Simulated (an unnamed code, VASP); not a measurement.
## Hg: VASP beside the unnamed code

File INCAR:

```
SYSTEM = Hg
PREC = Accurate
ENCUT = 520
EDIFF = 1E-7
ISMEAR = 0
SIGMA = 0.15
LREAL = .False.
LASPH = .True.
NELM = 100
ALGO = Fast
ISIF = 2
LWAVE = .False.
LCHARG = .False.
GGA = PE
IVDW = 12
NBANDS = 12
```

The input KPOINTS:

```
regular mesh
0
Gamma
  20 20 20
  0 0 0
```

POSCAR

```
Hg
1.0
    0.0000000000      2.3171146516      2.5488261168
    2.3171146516      0.0000000000      2.5488261168
    2.3171146516      2.3171146516      0.0000000000
Hg
1
Direct
    0.0000000000      0.0000000000      0.0000000000
```

Input for the unnamed code:

```yaml
crystal:
  lattice:
    - [0.0, 2.3171146516, 2.5488261168]
    - [2.3171146516, 0.0, 2.5488261168]
    - [2.3171146516, 2.3171146516, 0.0]
  atoms:
    - { symbol: Hg, position: [0.0, 0.0, 0.0] }
basis:
  ecutwfc: 420
kpoints:
  mp_grid: { grid: [20, 20, 20] }
hamiltonian:
  xc: pbe
  dispersion: d3bj
scf:
  occupations: { method: gaussian, width: 0.15 }
output:
  forces: true
  stress: true
  eigenvalues: true
```

Alike in both runs: task single point; functional PBE; dispersion D3(BJ); k mesh 20 × 20 × 20; occupations gaussian, width 0.15 eV; no spin polarisation.

```csv
,VASP,unnamed code
version,VASP 6.6.1,unnamed code
potentials or method,"VASP PAW PBE potentials, release 64 (Hg)","scalar-relativistic, plane waves, PAW"
plane-wave cutoff (eV),520,420
valence electrons in the cell,12,20
```

The unnamed code gave:

| Property | Result |
| --- | --- |
| gap on the k mesh at the Fermi level (eV) | none |
| pressure (GPa) | -1.5 |
| traceless stress, the component that is largest in VASP (GPa) | 0.45 |

What did VASP give for the same quantities?

gap on the k mesh at the Fermi level (eV): none; pressure (GPa): -1.3; traceless stress, the component that is largest in VASP (GPa): 0.41.

A gap of «none» marks a metal or a gap that the smearing closes. VASP's potentials hold 12 valence electrons a cell and the unnamed code's 20, so a difference there can come from the potentials and not from the codes.

Neither program's run includes spin-orbit coupling.

Cost of the runs:

|  | VASP | unnamed code |
| --- | --- | --- |
| wall time | not given | 5.2 s |
| run on | 1 core | 1 thread |
| processor | Intel Xeon 6975P-C (Granite Rapids) | not recorded |
| launch command | `mpirun -np 1 vasp_std > vasp.out` | `dft run input.yaml --threads 1 --pin off --max-ram 1228MiB --backend cpu --events-out ev --progress --plain --runs-dir out` |

Each time is that of a single run on a shared host, so it is rough. A time includes anything else that the run computed. The unnamed code was a development build. These times show the scale of the cost.
